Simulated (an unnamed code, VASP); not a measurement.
**C in VASP and in the unnamed code**

File INCAR:

```
SYSTEM = C
ALGO     = Normal         ! electronic algorithm
EDIFF    = 1E-6           ! SCF threshold, eV
ENCUT    = 520            ! plane-wave cutoff, eV
GGA      = PS             ! functional
ISIF     = 2              ! what is computed and relaxed
ISMEAR   = 0              ! smearing method
IVDW     = 12             ! dispersion correction
LASPH    = .TRUE.         ! aspherical terms in the spheres
LCHARG   = .FALSE.        ! write CHGCAR
LREAL    = .FALSE.        ! projectors in reciprocal space
LWAVE    = .FALSE.        ! write WAVECAR
NBANDS   = 11             ! bands
NELM     = 80             ! most SCF steps
PREC     = Accurate       ! precision mode
SIGMA    = 0.03           ! smearing width, eV
```

KPOINTS

```
k-points
0
G
  18 18 18
  0 0 0
```

The input POSCAR:

```
C
1.0
    0.0000000000      2.1279941339      3.3243844763
    1.2294111613      0.0000000000      3.3243844763
    1.2294111613      2.1279941339      0.0000000000
C
2
Direct
    0.1667066167      0.8332933833      0.1667066167
    0.8332933833      0.1667066167      0.8332933833
```

Input for the unnamed code:

```yaml
crystal:
  lattice:
    - [0.0, 2.1279941339, 3.3243844763]
    - [1.2294111613, 0.0, 3.3243844763]
    - [1.2294111613, 2.1279941339, 0.0]
  atoms:
    - { symbol: C, position: [0.1667066167, 0.8332933833, 0.1667066167] }
    - { symbol: C, position: [0.8332933833, 0.1667066167, 0.8332933833] }
basis:
  ecutwfc: 520.0
kpoints:
  mp_grid: { grid: [18, 18, 18] }
hamiltonian:
  xc: pbesol
  pseudopotentials: { kind: paw, paw: { folder: soft_1 } }
  dispersion: d3bj
scf:
  occupations: { method: gaussian, width: 0.03 }
output:
  forces: true
  stress: true
  eigenvalues: true
  write_density: true
  write_potential: true
  elf: true
  volumetric_format: npy
```

Alike in both runs: task single point; functional PBEsol; dispersion D3(BJ); k mesh 18 × 18 × 18; occupations gaussian, width 0.03 eV; no spin polarisation.

```csv
,VASP,unnamed code
version,VASP 6.6.1,unnamed code
potentials or method,"VASP PAW PBE potentials, release 64 (C)","scalar-relativistic, plane waves, PAW"
plane-wave cutoff (eV),520,520
valence electrons in the cell,8,8
```

```csv
,VASP,unnamed code,unnamed code less VASP
gap on the k mesh at the Fermi level (eV),0.08,0.08,0.000
least direct gap on the mesh (eV),0.16,0.16,0.000
pressure (GPa),0.7,0.0,-0.73
"traceless stress, the component that is largest in VASP (GPa)",-0.83,0.00,+0.826
```

VASP's potentials were made for PBE, not for PBEsol, and the unnamed code warns of the same on its side.

Cost of the runs:

|  | VASP | unnamed code |
| --- | --- | --- |
| wall time | not given | 25 s |
| run on | 1 core | 1 thread |
| processor | virtual AMD Turin | Arm Neoverse N1 |
| launch command | `mpirun -np 1 vasp_std > vasp.out` | `dft run input.yaml --threads 1 --pin off --max-ram 2048MiB --backend cpu --events-out ev --progress --plain --runs-dir out` |

Each run was timed once on a host shared with other jobs, which can slow it. A time includes anything else that the run computed. The unnamed code was a development build.
